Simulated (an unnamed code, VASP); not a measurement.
# One calculation of TePdO, two programs

```
Pd O Te
1.0
     3.25587    0.00000    0.00000
    -1.62794    2.81967    0.00000
     0.00000    0.00000   30.03516
Pd O Te
1 1 1
Direct
  0.33333 0.66667 0.31371
  0.66667 0.33333 0.34396
  0.66667 0.33333 0.24127
```

Alike in both runs: task single point; functional r2SCAN; k mesh 12 × 12 × 1; occupations fermi-dirac, width 0.02 eV; no spin polarisation.

|  | VASP | unnamed code |
| --- | --- | --- |
| version | VASP 6.6.1 | unnamed code |
| potentials or method | VASP PAW PBE potentials, release 64 (Pd, O, Te) | plane waves, PAW |
| plane-wave cutoff (eV) | 520 | 500 |
| valence electrons in the cell | 22 | 40 |

```tsv
	VASP	unnamed code	unnamed code less VASP
rms of the force components (eV/Å)	0.009	0.002	-0.0071
```

VASP's potentials were made for PBE, not for r2SCAN. Atom by atom the forces differ by 0.007 eV/Å (rms over components). VASP's potentials hold 22 valence electrons a cell and the unnamed code's 40, so a difference there can come from the potentials and not from the codes.

Spin-orbit coupling is off throughout.

Cost of the runs:

- unnamed code: 4 s of wall time on 4 threads of an AMD EPYC 9B45 (Zen 5), started by `dft run input.yaml --threads 4 --pin off --max-ram 5529MiB --backend cpu --events-out ev --progress --plain --runs-dir out`.

Each time is that of a single run on a host shared with other jobs, which can slow it. A run may also have computed things that aren't shown. The unnamed code was a development build. These times show the scale of the cost.
